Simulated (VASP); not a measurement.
# SnO (C2) in VASP: single point with PBE+D3(BJ)

Aim: the single point of SnO with PBE+D3(BJ).

Everything below comes from runs of VASP 6.6.1. Logs are shortened: lines on timing, memory, paths and dates and some standing lists are left out, and cuts for length are marked.

## 1. The cell of the first run

It takes space group C2 (No. 5, monoclinic). The conventional cell has a = 5.426 Å, b = 5.426 Å, c = 4.762 Å, α = 90.00°, β = 90.00°, γ = 90.00°. Within 2.9 Å of Sn (site symmetry 1) lie 4 O at 2.18 to 2.30 Å. O (site symmetry 2) has 4 Sn at 2.18 to 2.30 Å and 4 O at 2.61 to 2.81 Å within 2.9 Å. O (site symmetry 2) has 4 Sn at 2.24 Å and 4 O at 2.61 to 2.81 Å within 3.0 Å.

## 2. Single point, PBE+D3(BJ) (atom 3 (O) moved -0.100 Å along Cartesian [1 1 0])

Contents of INCAR:

```
SYSTEM = SnO
  PREC = Accurate
  ENCUT = 520
  EDIFF = 1E-6
  ISMEAR = 0
  SIGMA = 0.15
  LREAL = .FALSE.
  LASPH = .TRUE.
  NELM = 60
  ALGO = Normal
  ISIF = 2
  LWAVE = .FALSE.
  LCHARG = .FALSE.
  GGA = PE
  IVDW = 12
  NBANDS = 28
```

Contents of KPOINTS:

```
regular mesh
0
G
  12 12 10
  0 0 0
```

Contents of POSCAR:

```
SnO
1.0
    3.8370962941      0.0000000000      0.0000000000
    0.0000000000      3.8370962941      0.0000000000
    0.0000000000      0.0000000000      4.7621297486
Sn O
2 2
Direct
    0.0000000000      0.5000000000      0.2432421493
    0.5000000000      0.0000000000      0.7567578507
   -0.0184281740     -0.0184281740      0.0000000000
    0.5000000000      0.5000000000      0.0000000000
```

Potentials or basis: VASP PAW PBE potentials, release 64 (Sn_d, O).

Run with:

```console
$ cat potpaw_PBE.64/Sn_d/POTCAR potpaw_PBE.64/O/POTCAR > POTCAR
$ mpirun -np 1 vasp_std > vasp.out
```

OUTCAR:

```text
SYSTEM = SnO
   PREC = Accurate
   ENCUT = 520
   EDIFF = 1E-6
   ISMEAR = 0
   LREAL = .FALSE.
   LASPH = .TRUE.
   NELM = 60
   ISIF = 2
   GGA = PE
   IVDW = 12
 IVDW          = 12

 ion  position               nearest neighbor table
   1  0.000  0.500  0.243-   3 2.18   4 2.24   4 2.24   3 2.30   2 3.57   2 3.57   2 3.57   2 3.57
                             2 3.65   2 3.65   2 3.65   2 3.65
   2  0.500  0.000  0.757-   3 2.18   4 2.24   4 2.24   3 2.30   1 3.57   1 3.57   1 3.57   1 3.57
                             1 3.65   1 3.65   1 3.65   1 3.65
   3  0.982  0.982  0.000-   1 2.18   2 2.18   2 2.30   1 2.30
   4  0.500  0.500  0.000-   1 2.24   2 2.24   2 2.24   1 2.24

  LATTYP: Found a simple tetragonal cell.
 ALAT       =     3.8370962941
 C/A-ratio  =     1.2410764244

  Lattice vectors:

 A1 = (   3.8370962941,   0.0000000000,   0.0000000000)
 A2 = (   0.0000000000,   3.8370962941,   0.0000000000)
 A3 = (   0.0000000000,   0.0000000000,   4.7621297486)

Analysis of symmetry for initial positions (statically):
=====================================================================
 Subroutine PRICEL returns:
 Original cell was already a primitive cell.

 Routine SETGRP: Setting up the symmetry group for a
 simple tetragonal supercell.

 Subroutine GETGRP returns: Found  2 space group operations
 (whereof  2 operations were pure point group operations)
 out of a pool of 16 trial point group operations.

The static configuration has the point symmetry C_2 .

Analysis of symmetry for dynamics (positions and initial velocities):
=====================================================================
 Subroutine PRICEL returns:
 Original cell was already a primitive cell.

 Routine SETGRP: Setting up the symmetry group for a
 simple tetragonal supercell.

 Subroutine GETGRP returns: Found  2 space group operations
 (whereof  2 operations were pure point group operations)
 out of a pool of 16 trial point group operations.

The dynamic configuration has the point symmetry C_2 .

 Subroutine INISYM returns: Found  2 space group operations
 (whereof  2 operations are pure point group operations),
 and found     1 'primitive' translations

----------------------------------------------------------------------------------------

                                     Primitive cell

  volume of cell :      70.1143

  direct lattice vectors                    reciprocal lattice vectors
     3.837096294  0.000000000  0.000000000     0.260613736  0.000000000  0.000000000
     0.000000000  3.837096294  0.000000000     0.000000000  0.260613736  0.000000000
     0.000000000  0.000000000  4.762129749     0.000000000  0.000000000  0.209990079

  length of vectors
     3.837096294  3.837096294  4.762129749     0.260613736  0.260613736  0.209990079

  position of ions in fractional coordinates (direct lattice)
     0.000000000  0.500000000  0.243242149
     0.500000000  0.000000000  0.756757851
     0.981571826  0.981571826  0.000000000
     0.500000000  0.500000000  0.000000000

  ion indices of the primitive-cell ions
   primitive index   ion index
                 1           1
                 2           2
                 3           3
                 4           4

----------------------------------------------------------------------------------------

 KPOINTS: regular mesh

Automatic generation of k-mesh.
 Grid dimensions read from file:
 generate k-points for:   12   12   10

 Generating k-lattice:

  Cartesian coordinates                     Fractional coordinates (reciprocal lattice)
     0.021717811  0.000000000  0.000000000     0.083333333  0.000000000  0.000000000
     0.000000000  0.021717811  0.000000000     0.000000000  0.083333333  0.000000000
     0.000000000  0.000000000  0.020999008     0.000000000  0.000000000  0.100000000

  Length of vectors
     0.021717811  0.021717811  0.020999008

  Shift w.r.t. Gamma in fractional coordinates (k-lattice)
     0.000000000  0.000000000  0.000000000

 Subroutine IBZKPT returns following result:
 ===========================================

 Found    398 irreducible k-points:

 Following reciprocal coordinates:
            Coordinates               Weight
  0.000000  0.000000  0.000000      1.000000
  0.083333  0.000000  0.000000      4.000000
  0.166667  0.000000  0.000000      4.000000
  0.250000  0.000000  0.000000      4.000000
  0.333333  0.000000  0.000000      4.000000
  0.416667  0.000000  0.000000      4.000000
[... 16 lines left out ...]
  0.333333  0.166667  0.000000      4.000000
 -0.166667  0.333333  0.000000      4.000000
 [... further k-points ...]
   k-points           NKPTS =    398   k-points in BZ     NKDIM =    398   number of bands    NBANDS=     28
   number of dos      NEDOS =    301   number of ions     NIONS =      4
   total plane-waves  NPLWV =  32400
   dimension x,y,z NGX =    30 NGY =   30 NGZ =   36
   dimension x,y,z NGXF=    60 NGYF=   60 NGZF=   72
   ions per type =               2   2
   NGX,Y,Z   is equivalent  to a cutoff of  13.00, 13.00, 12.57 a.u.
   NGXF,Y,Z  is equivalent  to a cutoff of  26.00, 26.00, 25.14 a.u.
 SYSTEM =  SnO
   PREC   = accura    normal or accurate (medium, high low for compatibility)
   ISTART =      0    job   : 0-new  1-cont  2-samecut
   ICHARG =      2    charge: 1-file 2-atom 10-const
   ISPIN  =      1    spin polarized calculation?
   LNONCOLLINEAR =      F non collinear calculations
   LSORBIT =      F    spin-orbit coupling
   LASPH  =      T    aspherical Exc in radial PAW
   ENCUT  =  520.0 eV  38.22 Ry    6.18 a.u.   7.13  7.13  8.85*2*pi/ulx,y,z
   NELM   =     60;   NELMIN=  2; NELMDL= -5     # of ELM steps
   EDIFF  = 0.1E-05   stopping-criterion for ELM
   LREAL  =      F    real-space projection
[... 7 lines left out ...]
   TEBEG  =    0.0;   TEEND  =   0.0 temperature during run
   PSTRESS=    0.0 pullay stress
   NELECT =      40.0000    total number of electrons
   NUPDOWN=      -1.0000    fix difference up-down
   EMIN   =  10.00;   EMAX   =-10.00  energy-range for DOS
   EFERMI =   0.00;   METHOD = LEGACY
   ISMEAR =     0;   SIGMA  =   0.15  broadening in eV -4-tet -1-fermi 0-gaus
   EFERMI_NEDOS =   21; number of points for ismear=-14 and -15
   IALGO  =     38    algorithm
   IMIX   =      4    mixing-type and parameters
     AMIX     =   0.40;   BMIX     =  1.00
     AMIX_MAG =   1.60;   BMIX_MAG =  1.00
  volume/ion in A,a.u.               =      17.53       118.29
  Fermi-wavevector in a.u.,A,eV,Ry     =   1.357769  2.565812 25.082847  1.843537
  Thomas-Fermi vector in A             =   2.484659
   LORBIT       =      0    0 simple, 1 ext, 2 COOP (PROOUT), +10 PAW based schemes
   GGA     = PE    functional components
   LHFCALC =     F    Hartree Fock is set to
   AEXX    =    0.0000 exact exchange contribution
   IVDW    =    12    specifies the selected vdW correction
   LEPSILON=     F    determine dielectric tensor
   LRPA    =     F    only Hartree local field effects (RPA)
 non-spin polarized calculation
 Gauss-broadening in eV      SIGMA  =   0.15
  energy-cutoff  :      520.00
  volume of cell :       70.11
 maximum number of plane-waves:      1912
 NGX is ok and might be reduce to    30
   NGX = 15   NGY = 15   NGZ = 17

 number of electron      40.0000013 magnetization

 Free energy of the ion-electron system (eV)
  ---------------------------------------------------
  ext. energy  EPLUGINS =         0.00000000
  ---------------------------------------------------
  free energy    TOTEN  =       -22.65136566 eV

  energy without entropy =      -22.65019595  energy(sigma->0) =      -22.65078080

 E-fermi :   7.1908     XC(G=0): -10.2726

 val. band max:        7.1026054820   @ k =   0.5000   0.5000   0.0000
 cond. band min:       7.2494087006   @ k =   0.5000   0.5000   0.1000
 fundamental gap:      0.1468032187
 Fermi energy:         7.1908063364

 k-point     1 :       0.0000    0.0000    0.0000
  band No.  band energies     occupation
      1     -14.8434      2.00000
      2     -14.4599      2.00000
      3     -14.4509      2.00000
      4     -14.4375      2.00000
      5     -14.4089      2.00000
      6     -14.3987      2.00000
[... 20 lines left out ...]
     27      13.8183      0.00000
     28      14.1749      0.00000

 k-point     2 :       0.0833    0.0000    0.0000
  band No.  band energies     occupation
      1     -14.8395      2.00000
      2     -14.4601      2.00000
      3     -14.4492      2.00000
      4     -14.4361      2.00000
      5     -14.4100      2.00000
      6     -14.3967      2.00000
[... 20 lines left out ...]
     27      13.9186      0.00000
     28      14.7320      0.00000

 k-point     3 :       0.1667    0.0000    0.0000
  band No.  band energies     occupation
      1     -14.8283      2.00000
      2     -14.4710      2.00000
      3     -14.4443      2.00000
      4     -14.4369      2.00000
      5     -14.4144      2.00000
      6     -14.3971      2.00000
[... 20 lines left out ...]
     27      14.0392      0.00000
     28      15.9679      0.00000

 k-point     4 :       0.2500    0.0000    0.0000
  band No.  band energies     occupation
      1     -14.8106      2.00000
      2     -14.5245      2.00000
      3     -14.4378      2.00000
      4     -14.4349      2.00000
      5     -14.4136      2.00000
      6     -14.4016      2.00000
[... 578 lines left out ...]
     27      15.5525      0.00000
     28      15.8161      0.00000

 k-point    23 :       0.3333    0.1667    0.0000
  band No.  band energies     occupation
      1     -14.7893      2.00000
      2     -14.6294      2.00000
      3     -14.4401      2.00000
      4     -14.4157      2.00000
      5     -14.4071      2.00000
      6     -14.4053      2.00000
[... 20 lines left out ...]
     27      15.2767      0.00000
     28      15.5971      0.00000

 k-point    24 :      -0.1667    0.3333    0.0000
  band No.  band energies     occupation
      1     -14.7861      2.00000
      2     -14.6320      2.00000
      3     -14.4403      2.00000
      4     -14.4171      2.00000
      5     -14.4106      2.00000
      6     -14.4029      2.00000
[... 20 lines left out ...]
     27      15.3007      0.00000
     28      15.5857      0.00000

 [... further k-points ...]

------------------------ aborting loop because EDIFF is reached ----------------------------------------

 Edisp (eV)   -0.93873

 E8    (eV) :    -0.4074

  FORCE on cell =-STRESS in cart. coord.  units (eV):
  Direction    XX          YY          ZZ          XY          YZ          ZX
  --------------------------------------------------------------------------------------
  -------------------------------------------------------------------------------------
  Total       0.24075     0.24075     0.16704     0.06639    -0.24586     0.24586
  in kB       5.50144     5.50144     3.81708     1.51702    -5.61824     5.61819
  external pressure =        4.94 kB  Pullay stress =        0.00 kB

 VOLUME and BASIS-vectors are now :
 -----------------------------------------------------------------------------
  energy-cutoff  :      520.00
  volume of cell :       70.11
      direct lattice vectors                 reciprocal lattice vectors
     3.837096294  0.000000000  0.000000000     0.260613736  0.000000000  0.000000000
     0.000000000  3.837096294  0.000000000     0.000000000  0.260613736  0.000000000
     0.000000000  0.000000000  4.762129749     0.000000000  0.000000000  0.209990079

 POSITION                                       TOTAL-FORCE (eV/Angst)
 -----------------------------------------------------------------------------------
      0.00000      1.91855      1.15835        -0.060264     -0.188497      0.115322
      1.91855      0.00000      3.60378        -0.188497     -0.060264     -0.115322
      3.76639      3.76639      0.00000         0.553459      0.553459      0.000000
      1.91855      1.91855      0.00000        -0.304698     -0.304698      0.000000
 -----------------------------------------------------------------------------------
    total drift:                                0.000152      0.000152     -0.000001

  FREE ENERGIE OF THE ION-ELECTRON SYSTEM (eV)
  ---------------------------------------------------
  free  energy   TOTEN  =       -23.5901001190 eV

  energy  without entropy=      -23.5889304064  energy(sigma->0) =      -23.58951526
```

Wall time 12 min (1 thread of Intel Xeon Platinum 8259CL at 2.50GHz (Skylake/Cascade Lake), shared host); peak memory 0.66 GiB.

What came out:

```
Free energy                : -23.5901 eV
Pressure                   : 0.5 GPa
Largest force              : 0.783 eV/Å
Dispersion energy per atom : -0.235 eV
```

Forces on the atoms (eV/Å):
```
Sn  -0.060 -0.188  0.115
Sn  -0.188 -0.060 -0.115
O    0.553  0.553  0.000
O   -0.305 -0.305  0.000
```

Stress tensor (GPa, compression positive):
```
 0.55  0.15  0.56
 0.15  0.55 -0.56
 0.56 -0.56  0.38
```

Levels at points of the mesh, in eV from the Fermi level:
| k point | band 18 | band 19 | band 20 | band 21 | band 22 | band 23 |
| --- | --- | --- | --- | --- | --- | --- |
| (0.00, 0.00, 0.00) | -3.16 | -3.13 | -0.11 | 2.03 | 4.30 | 4.44 |
| (0.50, 0.00, 0.00) | -4.63 | -2.80 | -2.74 | 2.99 | 3.35 | 5.58 |
| (0.50, 0.50, 0.00) | -2.49 | -1.97 | -1.96 | -0.10 | -0.09 | 4.42 |
| (0.00, 0.00, 0.50) | -3.16 | -3.10 | -2.18 | 1.62 | 2.72 | 2.77 |
| (0.50, 0.00, 0.50) | -4.60 | -1.84 | -1.71 | 2.55 | 2.61 | 5.11 |
| (0.50, 0.50, 0.50) | -2.83 | -2.51 | -2.49 | 2.23 | 2.24 | 4.04 |

Caveat: the cell differs from its parent crystal (atom 3 (O) moved -0.100 Å along Cartesian [1 1 0]); spin-orbit coupling is left out, which moves the levels of the heavy elements; pairwise dispersion overbinds metals, which lowers pressure and volume.
